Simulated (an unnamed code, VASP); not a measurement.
## Two plane-wave programs on Te2Mo

File INCAR:

```
SYSTEM = Te2Mo
ALGO = Normal
EDIFF = 1E-6
ENCUT = 520
GGA = PE
ISIF = 2
ISMEAR = 0
LASPH = .True.
LCHARG = .False.
LREAL = .False.
LWAVE = .False.
NBANDS = 20
NELM = 60
PREC = Accurate
SIGMA = 0.05
```

The input KPOINTS:

```
k-points
0
Gamma
  12 12 2
  0 0 0
```

File POSCAR:

```
Te2Mo
1.0
    3.8884901257      0.0000000000      0.0000000000
   -1.9442450629      3.3675312312      0.0000000000
    0.0000000000      0.0000000000     16.9849248690
Te Mo
2 1
Direct
    0.3333333333      0.6666666667      0.8967969900
    0.3333333333      0.6666666667      0.1032030100
    0.0000000000      0.0000000000      0.0000000000
```

Input for the unnamed code:

```yaml
crystal:
  lattice:
    - [3.8884901257, 0.0, 0.0]
    - [-1.9442450629, 3.3675312312, 0.0]
    - [0.0, 0.0, 16.984924869]
  atoms:
    - { symbol: Te, position: [0.3333333333, 0.6666666667, 0.89679699] }
    - { symbol: Te, position: [0.3333333333, 0.6666666667, 0.10320301] }
    - { symbol: Mo, position: [0.0, 0.0, 0.0] }
basis:
  ecutwfc: 420
kpoints:
  mp_grid: { grid: [12, 12, 2] }
hamiltonian:
  xc: pbe
  pseudopotentials: { kind: paw, paw: { folder: soft_1 } }
scf:
  occupations: { method: gaussian, width: 0.05 }
output:
  forces: true
  stress: true
  eigenvalues: true
```

Alike in both runs: task single point; functional PBE; k mesh 12 × 12 × 2; occupations gaussian, width 0.05 eV; no spin polarisation.

```csv
,VASP,unnamed code
version,VASP 6.6.1,unnamed code
potentials or method,"VASP PAW PBE potentials, release 64 (Te, Mo_sv)","scalar-relativistic, plane waves, PAW"
plane-wave cutoff (eV),520,420
valence electrons in the cell,26,46
```

|  | VASP | unnamed code | unnamed code less VASP |
| --- | --- | --- | --- |
| gap on the k mesh at the Fermi level (eV) | 0.35 | 0.36 | +0.008 |
| least direct gap on the mesh (eV) | 0.61 | 0.61 | 0.000 |
| rms of the force components (eV/Å) | 0.275 | 0.282 | +0.0062 |

Atom by atom the forces differ by 0.006 eV/Å (rms over components). The functional is the same, so the differences come from potentials, cutoffs and numerics. VASP's potentials hold 26 valence electrons a cell and the unnamed code's 46, so a difference there can come from the potentials and not from the codes.

Neither program's run includes spin-orbit coupling.

How long it took:

- unnamed code: 34 s of wall time on 1 thread of an Arm Neoverse N1, started by `dft run input.yaml --threads 1 --pin off --max-ram 2048MiB --backend cpu --events-out ev --progress --plain --runs-dir out`.

Each run was timed once on a shared host, so it is rough. A time includes anything else that the run computed. The unnamed code was a development build. These times show the scale of the cost.
